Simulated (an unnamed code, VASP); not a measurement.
## Zr3Si2 in VASP and in the unnamed code

```xyz
5
Lattice="4.6818 0.0000 0.0000 -2.3409 4.0546 0.0000 0.0000 0.0000 5.4916" Properties=species:S:1:pos:R:3 pbc="T T T"
Zr    2.3409    1.3515    3.9291
Zr    0.0000    2.7031    1.5625
Zr    0.0000    0.0000    0.0000
Si    2.3409    1.3515    1.2204
Si    0.0000    2.7031    4.2712
```

Change from the starting cell: species swapped into the In2Au3 type (P-3m1, No. 164).

Alike in both runs: functional PBE; k mesh 6 × 6 × 4; occupations gaussian, width 0.1 eV; no spin polarisation.

The unnamed code relaxed the structure, and its values are those at the end. VASP's run is a single point on that final structure, the one shown.

|  | VASP | unnamed code |
| --- | --- | --- |
| version | VASP 6.6.1 | unnamed code |
| potentials or method | VASP PAW PBE potentials, release 64 (Zr_sv, Si), cutoff 520 eV | scalar-relativistic, plane waves, PAW |
| valence electrons in the cell | 44 | 44 |

```tsv
	VASP	unnamed code	unnamed code less VASP
gap on the k mesh at the Fermi level (eV)	none	none	-
pressure (GPa)	0.3	0.2	-0.03
rms of the force components (eV/Å)	0.012	0.013	+0.0008
```

A gap of «none» marks a metal or a gap that the smearing closes.

Cost of the runs:

|  | VASP | unnamed code |
| --- | --- | --- |
| wall time | not given | 99 s |
| run on | 1 core | 1 thread |
| processor | Intel Xeon 8259CL | Intel Xeon at 2.5 GHz (Skylake/Cascade Lake) |
| launch command | `mpirun -np 1 vasp_std > vasp.out` | `dft run input.yaml --threads 1 --pin off --max-ram 2560MiB --backend cpu --events-out ev --progress --plain --runs-dir out` |

Each run was timed once on a host shared with other jobs, which can slow it. The unnamed code's time covers its whole relaxation, of 8 steps. The unnamed code was a development build.
